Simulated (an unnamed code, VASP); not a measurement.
# PbS in VASP and in the unnamed code

File POSCAR:

```
PbS
1.0
    0.0000000000      2.9657500000      2.9657500000
    2.9657500000      0.0000000000      2.9657500000
    2.9657500000      2.9657500000      0.0000000000
Pb S
1 1
Direct
    0.0000000000      0.0000000000      0.0000000000
    0.5000000000      0.5000000000      0.5000000000
```

Contents of INCAR.step1:

```
SYSTEM = PbS
PREC = Accurate ; ENCUT = 520
EDIFF = 1E-5 ; ISMEAR = -1
SIGMA = 0.05 ; LREAL = .False.
LASPH = .True. ; NELM = 60
ALGO = Normal ; ISIF = 2
LWAVE = .True. ; LCHARG = .False.
GGA = PE ; NBANDS = 17
```

File INCAR.step2:

```
SYSTEM = PbS
PREC = Accurate ; ENCUT = 520
EDIFF = 1E-6 ; ISMEAR = -1
SIGMA = 0.05 ; LREAL = .False.
LASPH = .True. ; NELM = 60
ALGO = Normal ; ISIF = 2
LWAVE = .False. ; LCHARG = .False.
GGA = PE ; LHFCALC = .True.
HFSCREEN = 0.2079 ; PRECFOCK = Normal
ISTART = 1 ; NBANDS = 17
```

Contents of KPOINTS:

```
regular mesh
0
Gamma
  6 6 6
  0 0 0
```

The input input.yaml:

```yaml
crystal:
  lattice:
    - [0.0, 2.96575, 2.96575]
    - [2.96575, 0.0, 2.96575]
    - [2.96575, 2.96575, 0.0]
  atoms:
    - { symbol: Pb, position: [0.0, 0.0, 0.0] }
    - { symbol: S, position: [0.5, 0.5, 0.5] }
kpoints:
  mp_grid: { grid: [6, 6, 6] }
scf:
  occupations: { method: fermi_dirac, width: 0.05 }
hamiltonian:
  xc: hse06
  pseudopotentials: { kind: all_electron, datasets: crystal }
output:
  forces: true
  stress: true
```

Alike in both runs: task single point; functional HSE06; k mesh 6 × 6 × 6; occupations fermi-dirac, width 0.05 eV; no spin polarisation.

|  | VASP | unnamed code |
| --- | --- | --- |
| version | VASP 6.6.1 | unnamed code |
| potentials or method | VASP PAW PBE potentials, release 64 (Pb_d, S), cutoff 520 eV | all-electron PAW datasets made for the crystal |

|  | VASP | unnamed code | unnamed code less VASP |
| --- | --- | --- | --- |
| gap on the k mesh at the Fermi level (eV) | 0.79 | 0.78 | -0.011 |
| least direct gap on the mesh (eV) | 0.79 | 0.78 | -0.011 |
| pressure (GPa) | 1.0 | 1.1 | +0.14 |

The unnamed code ran all-electron here, and VASP with PAW potentials.

Spin-orbit coupling is off throughout.

How long it took:

- unnamed code: 125 s of wall time on 1 thread of an Arm Neoverse V1, started by `dft run input.yaml --threads 1 --pin off --max-ram 3072MiB --backend cpu --events-out ev --progress --plain --runs-dir out`.

Each run was timed once on a shared host, so it is rough. A run may also have computed things that aren't shown. The unnamed code was a development build. These times show the scale of the cost.
